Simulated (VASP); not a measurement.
# Si (I2_13) in VASP: single point with PBE

Aim: the single point of Si with PBE.

All numbers are computed with VASP 6.6.1; they aren't measurements. Logs are shortened: lines on timing, memory, paths and dates and some standing lists are left out, and cuts for length are marked.

**1. The cell of the first run**

The structure is cubic, space group I2_13 (No. 199). Conventional cell: a = 7.557 Å, b = 7.557 Å, c = 7.557 Å, α = 90.00°, β = 90.00°, γ = 90.00°. Within 2.8 Å of Si (site symmetry 1) lie 6 Si at 2.13 to 2.78 Å.

The cell was generated, and may not be a known phase.

**2. Single point, PBE**

Contents of INCAR:

```
SYSTEM = Si
PREC = Accurate
ENCUT = 500
EDIFF = 1E-6
ISMEAR = 0
SIGMA = 0.1
LREAL = .FALSE.
LASPH = .TRUE.
NELM = 120
ALGO = Normal
ISIF = 2
LWAVE = .FALSE.
LCHARG = .FALSE.
GGA = PE
NBANDS = 36
GGA_COMPAT = .FALSE.
```

Contents of KPOINTS:

```
Automatic mesh
0
G
  4 4 4
  0 0 0
```

Contents of POSCAR:

```
Si
1.0
   -3.7784554300      3.7784554300      3.7784554300
    3.7784554300     -3.7784554300      3.7784554300
    3.7784554300      3.7784554300     -3.7784554300
Si
12
Direct
    0.2301970000      0.0776810100      0.6154950300
    0.8474840000      0.2698030000      0.8852980300
    0.6147019700      0.8845049700      0.9621859700
    0.4223189900      0.6525160000      0.5378140300
    0.2698030000      0.8852980300      0.8474840000
    0.8852980300      0.8474840000      0.2698030000
    0.6525160000      0.5378140300      0.4223189900
    0.6154950300      0.2301970000      0.0776810100
    0.5378140300      0.4223189900      0.6525160000
    0.8845049700      0.9621859700      0.6147019700
    0.0776810100      0.6154950300      0.2301970000
    0.9621859700      0.6147019700      0.8845049700
```

Potentials or basis: VASP PAW PBE potentials, release 64 (Si).

On the command line:

```bash
cat potpaw_PBE.64/Si/POTCAR > POTCAR
mpirun -np 1 vasp_std > vasp.out
```

OUTCAR:

```text
SYSTEM = Si
   PREC = Accurate
   ENCUT = 500
   EDIFF = 1E-6
   ISMEAR = 0
   LREAL = .FALSE.
   LASPH = .TRUE.
   NELM = 120
   ISIF = 2
   GGA = PE

 ion  position               nearest neighbor table
   1  0.230  0.078  0.615-   6 2.13  10 2.13   5 2.28   9 2.34   8 2.78  11 2.78
   2  0.847  0.270  0.885-  12 2.13  11 2.13   8 2.28  10 2.34   9 2.78   3 2.78
   3  0.615  0.885  0.962-   5 2.13   8 2.13   4 2.28   6 2.34   2 2.78   9 2.78
   4  0.422  0.653  0.538-   7 2.13   9 2.13   3 2.28  11 2.34   5 2.78  10 2.78
   5  0.270  0.885  0.847-   3 2.13   8 2.13   1 2.28  12 2.34   4 2.78  10 2.78
   6  0.885  0.847  0.270-  10 2.13   1 2.13  11 2.28   3 2.34   7 2.78  12 2.78
   7  0.653  0.538  0.422-   4 2.13   9 2.13  10 2.28   8 2.34   6 2.78  12 2.78
   8  0.615  0.230  0.078-   3 2.13   5 2.13   2 2.28   7 2.34   1 2.78  11 2.78
   9  0.538  0.422  0.653-   4 2.13   7 2.13  12 2.28   1 2.34   2 2.78   3 2.78
  10  0.885  0.962  0.615-   6 2.13   1 2.13   7 2.28   2 2.34   5 2.78   4 2.78
  11  0.078  0.615  0.230-   2 2.13  12 2.13   6 2.28   4 2.34   8 2.78   1 2.78
  12  0.962  0.615  0.885-   2 2.13  11 2.13   9 2.28   5 2.34   6 2.78   7 2.78

  LATTYP: Found a body centered cubic cell.
 ALAT       =     7.5569108600

  Lattice vectors:

 A1 = (  -3.7784554300,   3.7784554300,   3.7784554300)
 A2 = (   3.7784554300,  -3.7784554300,   3.7784554300)
 A3 = (   3.7784554300,   3.7784554300,  -3.7784554300)

Analysis of symmetry for initial positions (statically):
=====================================================================
 Subroutine PRICEL returns:
 Original cell was already a primitive cell.

 Routine SETGRP: Setting up the symmetry group for a
 body centered cubic supercell.

 Subroutine GETGRP returns: Found 12 space group operations
 (whereof  3 operations were pure point group operations)
 out of a pool of 48 trial point group operations.

The static configuration has the point symmetry C_3 .
 The point group associated with its full space group is T   .

Analysis of symmetry for dynamics (positions and initial velocities):
=====================================================================
 Subroutine PRICEL returns:
 Original cell was already a primitive cell.

 Routine SETGRP: Setting up the symmetry group for a
 body centered cubic supercell.

 Subroutine GETGRP returns: Found 12 space group operations
 (whereof  3 operations were pure point group operations)
 out of a pool of 48 trial point group operations.

The dynamic configuration has the point symmetry C_3 .
 The point group associated with its full space group is T   .

 Subroutine INISYM returns: Found 12 space group operations
 (whereof  3 operations are pure point group operations),
 and found     1 'primitive' translations

----------------------------------------------------------------------------------------

                                     Primitive cell

  volume of cell :     215.7759

  direct lattice vectors                    reciprocal lattice vectors
    -3.778455430  3.778455430  3.778455430     0.000000000  0.132329204  0.132329204
     3.778455430 -3.778455430  3.778455430     0.132329204  0.000000000  0.132329204
     3.778455430  3.778455430 -3.778455430     0.132329204  0.132329204  0.000000000

  length of vectors
     6.544476779  6.544476779  6.544476779     0.187141755  0.187141755  0.187141755

  position of ions in fractional coordinates (direct lattice)
     0.230197000  0.077681010  0.615495030
     0.847484000  0.269803000  0.885298030
     0.614701970  0.884504970  0.962185970
     0.422318990  0.652516000  0.537814030
     0.269803000  0.885298030  0.847484000
     0.885298030  0.847484000  0.269803000
     0.652516000  0.537814030  0.422318990
     0.615495030  0.230197000  0.077681010
     0.537814030  0.422318990  0.652516000
     0.884504970  0.962185970  0.614701970
     0.077681010  0.615495030  0.230197000
     0.962185970  0.614701970  0.884504970

  ion indices of the primitive-cell ions
   primitive index   ion index
                 1           1
                 2           2
                 3           3
                 4           4
                 5           5
                 6           6
                 7           7
                 8           8
                 9           9
                10          10
                11          11
                12          12

----------------------------------------------------------------------------------------

 KPOINTS: Automatic mesh

Automatic generation of k-mesh.
 Grid dimensions read from file:
 generate k-points for:    4    4    4

 Generating k-lattice:

  Cartesian coordinates                     Fractional coordinates (reciprocal lattice)
     0.000000000  0.033082301  0.033082301     0.250000000  0.000000000  0.000000000
     0.033082301  0.000000000  0.033082301     0.000000000  0.250000000  0.000000000
     0.033082301  0.033082301  0.000000000     0.000000000  0.000000000  0.250000000

  Length of vectors
     0.046785439  0.046785439  0.046785439

  Shift w.r.t. Gamma in fractional coordinates (k-lattice)
     0.000000000  0.000000000  0.000000000

 Subroutine IBZKPT returns following result:
 ===========================================

 Found      8 irreducible k-points:

 Following reciprocal coordinates:
            Coordinates               Weight
  0.000000  0.000000  0.000000      1.000000
  0.250000  0.000000  0.000000     12.000000
  0.500000  0.000000  0.000000      6.000000
  0.250000  0.250000  0.000000     24.000000
  0.250000  0.250000  0.250000      2.000000
 -0.250000  0.250000  0.250000      6.000000
  0.500000  0.500000  0.250000     12.000000
  0.500000  0.500000  0.500000      1.000000
   k-points           NKPTS =      8   k-points in BZ     NKDIM =      8   number of bands    NBANDS=     36
   number of dos      NEDOS =    301   number of ions     NIONS =     12
   total plane-waves  NPLWV = 110592
   dimension x,y,z NGX =    48 NGY =   48 NGZ =   48
   dimension x,y,z NGXF=    96 NGYF=   96 NGZF=   96
   ions per type =              12
   NGX,Y,Z   is equivalent  to a cutoff of  12.19, 12.19, 12.19 a.u.
   NGXF,Y,Z  is equivalent  to a cutoff of  24.39, 24.39, 24.39 a.u.
 SYSTEM =  Si
   PREC   = accura    normal or accurate (medium, high low for compatibility)
   ISTART =      0    job   : 0-new  1-cont  2-samecut
   ICHARG =      2    charge: 1-file 2-atom 10-const
   ISPIN  =      1    spin polarized calculation?
   LNONCOLLINEAR =      F non collinear calculations
   LSORBIT =      F    spin-orbit coupling
   LASPH  =      T    aspherical Exc in radial PAW
   ENCUT  =  500.0 eV  36.75 Ry    6.06 a.u.  11.93 11.93 11.93*2*pi/ulx,y,z
   NELM   =    120;   NELMIN=  2; NELMDL= -5     # of ELM steps
   EDIFF  = 0.1E-05   stopping-criterion for ELM
   LREAL  =      F    real-space projection
   EDIFFG = 0.1E-04   stopping-criterion for IOM
   NSW    =      0    number of steps for IOM
   IBRION =     -1    ionic relax: 0-MD 1-quasi-New 2-CG
   NFREE  =      0    steps in history (QN), initial steepest desc. (CG)
   ISIF   =      2    stress and relaxation
   ISYM   =      2    0-nonsym 1-usesym 2-fastsym
   POTIM  = 0.5000    time-step for ionic-motion
   TEBEG  =    0.0;   TEEND  =   0.0 temperature during run
   PSTRESS=    0.0 pullay stress
   NELECT =      48.0000    total number of electrons
   NUPDOWN=      -1.0000    fix difference up-down
   EMIN   =  10.00;   EMAX   =-10.00  energy-range for DOS
   EFERMI =   0.00;   METHOD = LEGACY
   ISMEAR =     0;   SIGMA  =   0.10  broadening in eV -4-tet -1-fermi 0-gaus
   EFERMI_NEDOS =   21; number of points for ismear=-14 and -15
   IALGO  =     38    algorithm
   IMIX   =      4    mixing-type and parameters
     AMIX     =   0.40;   BMIX     =  1.00
     AMIX_MAG =   1.60;   BMIX_MAG =  1.00
  volume/ion in A,a.u.               =      17.98       121.34
  Fermi-wavevector in a.u.,A,eV,Ry     =   0.991945  1.874504 13.387520  0.983955
  Thomas-Fermi vector in A             =   2.123722
   LORBIT       =      0    0 simple, 1 ext, 2 COOP (PROOUT), +10 PAW based schemes
   GGA     = PE    functional components
   LHFCALC =     F    Hartree Fock is set to
   AEXX    =    0.0000 exact exchange contribution
   IVDW    =     0    specifies the selected vdW correction
   LEPSILON=     F    determine dielectric tensor
   LRPA    =     F    only Hartree local field effects (RPA)
 non-spin polarized calculation
 Gauss-broadening in eV      SIGMA  =   0.10
  energy-cutoff  :      500.00
  volume of cell :      215.78
 maximum number of plane-waves:      5594
   NGX = 23   NGY = 23   NGZ = 23

 number of electron      48.0000001 magnetization

 Free energy of the ion-electron system (eV)
  ---------------------------------------------------
  ext. energy  EPLUGINS =         0.00000000
  ---------------------------------------------------
  free energy    TOTEN  =       -51.68302481 eV

  energy without entropy =      -51.64496933  energy(sigma->0) =      -51.66399707

 E-fermi :   7.0936     XC(G=0):  -9.7088

 val. band max:        7.0782980425   @ k =   0.5000   0.5000   0.2500
 cond. band min:       7.1501017876   @ k =   0.5000   0.0000   0.0000
 fundamental gap:      0.0718037451
 Fermi energy:         7.0935574077

 k-point     1 :       0.0000    0.0000    0.0000
  band No.  band energies     occupation
      1      -7.2304      2.00000
      2      -4.5499      2.00000
      3      -4.5499      2.00000
      4      -4.5499      2.00000
      5      -2.1129      2.00000
      6      -2.1129      2.00000
[... 28 lines left out ...]
     35      10.5195      0.00000
     36      10.5195      0.00000
[... 242 lines left out ...]
      6      -2.6411      2.00000
[... 28 lines left out ...]
     35      10.4888      0.00000
     36      10.4888      0.00000

------------------------ aborting loop because EDIFF is reached ----------------------------------------

  FORCE on cell =-STRESS in cart. coord.  units (eV):
  Direction    XX          YY          ZZ          XY          YZ          ZX
  --------------------------------------------------------------------------------------
  -------------------------------------------------------------------------------------
  Total       31.6659337     31.6659337     31.6659337     -0.0000000      0.0000000     -0.0000000
  in kB      235.1256333    235.1256333    235.1256333     -0.0000000      0.0000000     -0.0000000
  external PRESSURE =     235.1256333 kB  Pullay stress =       0.0000000 kB

 VOLUME and BASIS-vectors are now :
 -----------------------------------------------------------------------------
  energy-cutoff  :      500.00
  volume of cell :      215.78
      direct lattice vectors                 reciprocal lattice vectors
    -3.778455430  3.778455430  3.778455430     0.000000000  0.132329204  0.132329204
     3.778455430 -3.778455430  3.778455430     0.132329204  0.000000000  0.132329204
     3.778455430  3.778455430 -3.778455430     0.132329204  0.132329204  0.000000000

 POSITION                                       TOTAL-FORCE (eV/Angst)
 -----------------------------------------------------------------------------------
      1.74935      2.90190     -1.16232         0.002256      2.642957      4.022650
      1.16232      5.52780      0.87656        -4.022650      0.002256     -2.642957
      4.65502      2.61614      2.02911        -2.642957      4.022650     -0.002256
      2.90190      1.16232      2.02911         2.642957     -4.022650     -0.002256
      5.52780      0.87656      1.16232         0.002256     -2.642957     -4.022650
      0.87656      1.16232      5.52780        -2.642957     -4.022650      0.002256
      1.16232      2.02911      2.90190        -4.022650     -0.002256      2.642957
     -1.16232      1.74935      2.90190         4.022650      0.002256      2.642957
      2.02911      2.90190      1.16232        -0.002256      2.642957     -4.022650
      2.61614      2.02911      4.65502         4.022650     -0.002256     -2.642957
      2.90190     -1.16232      1.74935         2.642957      4.022650      0.002256
      2.02911      4.65502      2.61614        -0.002256     -2.642957      4.022650
 -----------------------------------------------------------------------------------
    total drift:                               -0.000003     -0.000004     -0.000001

  FREE ENERGIE OF THE ION-ELECTRON SYSTEM (eV)
  ---------------------------------------------------
  free  energy   TOTEN  =       -51.6830248125 eV

  energy  without entropy=      -51.6449693287  energy(sigma->0) =      -51.66399707
```

It took 2.3 min on 1 thread of Intel Xeon 8481C, shared host; peak memory 0.3 GiB.

Results:

* Free energy: -51.6830 eV
* Pressure: 23.5 GPa
* Largest force: 4.813 eV/Å
* Band gap on the k mesh: zero (bands 24 and 25 overlap by 1.00 eV)

Forces on the atoms (eV/Å):
```
Si   0.002  2.643  4.023
Si  -4.023  0.002 -2.643
Si  -2.643  4.023 -0.002
Si   2.643 -4.023 -0.002
Si   0.002 -2.643 -4.023
Si  -2.643 -4.023  0.002
Si  -4.023 -0.002  2.643
Si   4.023  0.002  2.643
Si  -0.002  2.643 -4.023
Si   4.023 -0.002 -2.643
Si   2.643  4.023  0.002
Si  -0.002 -2.643  4.023
```

Caveat: the cell stands under pressure; forces of over 1 eV/Å act on the atoms, so gaps and moduli don't describe the material at rest.

The gap in the log of VASP goes by the Fermi energy; the results here count the filled bands.